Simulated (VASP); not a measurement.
# SnS (Pnma) in VASP: a series of runs, part 2 of 2

VASP 6.6.1. Earlier steps stand in the parts before.

**4. Relaxation of shape and atoms at fixed volume, PBE (26.41 Å³/atom)**

Input file INCAR:

```
SYSTEM = SnS
  PREC = Accurate
  ENCUT = 500
  EDIFF = 1E-7
  ISMEAR = 0
  SIGMA = 0.02
  LREAL = .FALSE.
  LASPH = .TRUE.
  NELM = 120
  ALGO = Normal
  ISIF = 4
  LWAVE = .FALSE.
  LCHARG = .FALSE.
  GGA = PE
  IBRION = 2
  NSW = 50
  EDIFFG = -0.01
  GGA_COMPAT = .FALSE.
  NELMIN = 4
  KPAR = 4
```

Input file KPOINTS:

```
Automatic mesh
0
G
  4 8 6
  0 0 0
```

Input file POSCAR:

```
SnS
1.0
   11.5588317943      0.0000000000      0.0000000000
    0.0000000000      4.0631215444      0.0000000000
    0.0000000000      0.0000000000      4.4983064404
Sn S
4 4
Direct
    0.1215422482      0.2500000000      0.1300059313
    0.3784577518      0.7500000000      0.6300059313
    0.6215422482      0.2500000000      0.3699940687
    0.8784577518      0.7500000000      0.8699940687
    0.8498958712      0.2500000000      0.4774433427
    0.6501041288      0.7500000000      0.9774433427
    0.3498958712      0.2500000000      0.0225566573
    0.1501041288      0.7500000000      0.5225566573
```

Run with:

```bash
cat potpaw_PBE.64/Sn_d/POTCAR potpaw_PBE.64/S/POTCAR > POTCAR
mpirun -np 4 vasp_std > vasp.out
```

Wall time 20 min (4 MPI ranks of Oxide Virtual Turin-like, shared host); peak memory 0.56 GiB.

It converged, with:

- Free energy: -35.4501 eV
- Energy gained by relaxing: 2.1 meV/atom
- Ionic steps: 7
- Pressure after relaxing: -0.6 GPa
- Largest force after relaxing: 0.009 eV/Å
- Band gap on the k mesh: 1.11 eV (least direct gap 1.38 eV)

Forces in eV/Å, atoms in the order of the input:
```
Sn  -0.003  0.000  0.000
Sn   0.003  0.000  0.000
Sn  -0.003  0.000  0.000
Sn   0.003  0.000  0.000
S   -0.009  0.000 -0.003
S    0.009  0.000 -0.003
S   -0.009  0.000  0.003
S    0.009  0.000  0.003
```

Step by step:
```tsv
step	energy change (eV)	largest force (eV/Å)	pressure (GPa)	volume (Å³)
1	0.0000	0.1874	-1.49	211.26
2	-0.0082	0.1216	-1.24	211.26
3	-0.0146	0.0121	-0.77	211.26
4	-0.0146	0.0084	-0.73	211.26
5	-0.0157	0.0196	-0.69	211.26
6	-0.0160	0.0300	-0.65	211.26
7	-0.0165	0.0091	-0.64	211.26
```

Final structure:
```yaml
crystal:
  lattice:
    - [11.59127, 0.00000, 0.00000]
    - [0.00000, 4.02922, 0.00000]
    - [0.00000, 0.00000, 4.52346]
  atoms:
    - { symbol: Sn, position: [0.12358, 0.25000, 0.13323] }
    - { symbol: Sn, position: [0.37642, 0.75000, 0.63323] }
    - { symbol: Sn, position: [0.62358, 0.25000, 0.36677] }
    - { symbol: Sn, position: [0.87642, 0.75000, 0.86677] }
    - { symbol: S, position: [0.84849, 0.25000, 0.48022] }
    - { symbol: S, position: [0.65151, 0.75000, 0.98022] }
    - { symbol: S, position: [0.34849, 0.25000, 0.01978] }
    - { symbol: S, position: [0.15151, 0.75000, 0.51978] }
```

Levels at points of the mesh, in eV from the valence-band top:
```
           k point  band 37  band 38  band 39  band 40  band 41  band 42  band 43  band 44
(0.00, 0.00, 0.00)    -1.56    -0.93    -0.53    -0.24     1.31     3.05     3.07     3.07
(0.50, 0.00, 0.00)    -1.72    -1.72    -0.35    -0.35     2.71     2.71     2.87     2.87
(0.00, 0.50, 0.00)    -0.83    -0.83    -0.75    -0.75     1.59     1.59     1.64     1.64
(0.50, 0.50, 0.00)    -0.89    -0.89    -0.89    -0.89     1.78     1.78     1.78     1.78
(0.00, 0.00, 0.50)    -0.72    -0.72    -0.01    -0.01     1.73     1.73     2.13     2.13
(0.50, 0.00, 0.50)    -0.56    -0.56     0.00     0.00     1.73     1.73     2.13     2.13
(0.00, 0.50, 0.50)    -1.89    -1.89    -1.06    -1.06     3.00     3.00     3.13     3.13
(0.50, 0.50, 0.50)    -1.29    -1.29    -1.29    -1.29     2.93     2.93     2.93     2.93
```

Caveat: spin-orbit coupling is left out, which moves the levels of the heavy elements. A k mesh can miss the band edges.

**5. Relaxation of shape and atoms at fixed volume, PBE (28.20 Å³/atom)**

This run uses another cell than the first one, of 28.20 Å³/atom.

Input file INCAR:

```
SYSTEM = SnS
ALGO     = Normal         ! electronic algorithm
EDIFF    = 1E-7           ! SCF threshold, eV
EDIFFG   = -0.01          ! ionic threshold
ENCUT    = 500            ! plane-wave cutoff, eV
GGA      = PE             ! functional
GGA_COMPAT= .False.      
IBRION   = 2              ! ionic algorithm
ISIF     = 4              ! what is computed and relaxed
ISMEAR   = 0              ! smearing method
KPAR     = 4            
LASPH    = .True.         ! aspherical terms in the spheres
LCHARG   = .False.        ! write CHGCAR
LREAL    = .False.        ! projectors in reciprocal space
LWAVE    = .False.        ! write WAVECAR
NELM     = 120            ! most SCF steps
NELMIN   = 4            
NSW      = 50             ! ionic steps
PREC     = Accurate       ! precision mode
SIGMA    = 0.02           ! smearing width, eV
```

Input file KPOINTS:

```
k-points
0
Gamma
  4 8 6
  0 0 0
```

Input file POSCAR:

```
SnS
1.0
   11.9135175987      0.0000000000      0.0000000000
    0.0000000000      4.0763541670      0.0000000000
    0.0000000000      0.0000000000      4.6458623218
Sn S
4 4
Direct
    0.1255509702      0.2500000000      0.1379370220
    0.3744490298      0.7500000000      0.6379370220
    0.6255509702      0.2500000000      0.3620629780
    0.8744490298      0.7500000000      0.8620629780
    0.8462123188      0.2500000000      0.4817722672
    0.6537876812      0.7500000000      0.9817722672
    0.3462123188      0.2500000000      0.0182277328
    0.1537876812      0.7500000000      0.5182277328
```

Run with:

```bash
cat potpaw_PBE.64/Sn_d/POTCAR potpaw_PBE.64/S/POTCAR > POTCAR
mpirun -np 4 vasp_std > vasp.out
```

Wall time 24 min (4 MPI ranks of Oxide Virtual Turin-like, shared host); peak memory 0.6 GiB.

Results (log left out):

| Quantity | Value |
| --- | --- |
| Free energy | -35.3644 eV |
| Energy gained by relaxing | 3.9 meV/atom |
| Ionic steps | 7 |
| Pressure after relaxing | -1.3 GPa |
| Largest force after relaxing | 0.009 eV/Å |
| Band gap on the k mesh | 1.27 eV (least direct gap 1.53 eV) |

Forces on the atoms (eV/Å):
```
Sn  -0.004  0.000  0.001
Sn   0.004  0.000  0.001
Sn  -0.004  0.000 -0.001
Sn   0.004  0.000 -0.001
S   -0.009  0.000 -0.001
S    0.009  0.000 -0.001
S   -0.009  0.000  0.001
S    0.009  0.000  0.001
```

Step by step:
```tsv
step	energy change (eV)	largest force (eV/Å)	pressure (GPa)	volume (Å³)
1	0.0000	0.2467	-2.50	225.62
2	-0.0144	0.1631	-2.16	225.62
3	-0.0260	0.0230	-1.52	225.62
4	-0.0261	0.0212	-1.47	225.62
5	-0.0285	0.0334	-1.40	225.62
6	-0.0300	0.0525	-1.30	225.62
7	-0.0309	0.0094	-1.26	225.62
```

Final structure:
```xyz
8
Lattice="11.9912 0.0000 0.0000 0.0000 4.0146 0.0000 0.0000 0.0000 4.6868" Properties=species:S:1:pos:R:3 pbc="T T T"
Sn    1.5409    1.0036    0.6643
Sn    4.4546    3.0109    3.0077
Sn    7.5365    1.0036    1.6791
Sn   10.4502    3.0109    4.0225
S    10.1205    1.0036    2.2740
S     7.8663    3.0109    4.6174
S     4.1249    1.0036    0.0694
S     1.8707    3.0109    2.4128
```

Levels at points of the mesh, in eV from the valence-band top:
| k point | band 38 | band 39 | band 40 | band 41 | band 42 | band 43 |
| --- | --- | --- | --- | --- | --- | --- |
| (0.00, 0.00, 0.00) | -0.82 | -0.39 | -0.04 | 1.49 | 2.99 | 3.05 |
| (0.50, 0.00, 0.00) | -1.50 | -0.18 | -0.18 | 2.61 | 2.61 | 2.94 |
| (0.00, 0.50, 0.00) | -0.84 | -0.66 | -0.66 | 1.64 | 1.64 | 1.77 |
| (0.50, 0.50, 0.00) | -0.83 | -0.83 | -0.83 | 1.84 | 1.84 | 1.84 |
| (0.00, 0.00, 0.50) | -0.65 | -0.01 | -0.01 | 1.90 | 1.90 | 2.23 |
| (0.50, 0.00, 0.50) | -0.54 | -0.02 | -0.02 | 1.93 | 1.93 | 2.23 |
| (0.00, 0.50, 0.50) | -1.52 | -0.85 | -0.85 | 3.12 | 3.12 | 3.14 |
| (0.50, 0.50, 0.50) | -1.07 | -1.07 | -1.07 | 3.07 | 3.07 | 3.07 |

Caveat: spin-orbit coupling is left out, which moves the levels of the heavy elements.

**6. The runs side by side**

```csv
task,cell,cutoff (eV),second try,gap on the mesh (eV),pressure (GPa),largest force (eV/Å)
single point,"a = 11.616, b = 4.033, c = 4.509 Å, 8 atoms, atomic positions A",500,-,1.12,-0.6,0.01
relaxation of cell and atoms,"relaxed from a = 11.200, b = 3.987, c = 4.334 Å, 8 atoms, atomic positions B",520,timeout,1.04,0.0,-
relaxation of shape and atoms at fixed volume,"relaxed from a = 11.559, b = 4.063, c = 4.498 Å, 8 atoms, atomic positions C",500,-,1.11,-0.6,0.01
relaxation of shape and atoms at fixed volume,"relaxed from a = 11.914, b = 4.076, c = 4.646 Å, 8 atoms, atomic positions D",500,-,1.27,-1.3,0.01
```

Alike in all rows: level PBE; potentials or basis VASP PAW PBE potentials, release 64 (Sn_d, S); no spin polarisation; k mesh 4 × 8 × 6; smearing gaussian 0.02 eV.

Caveats: spin-orbit coupling is left out, which moves the levels of the heavy elements.

Total energies depend on the potentials used, so only differences within one code and one set of settings carry meaning.
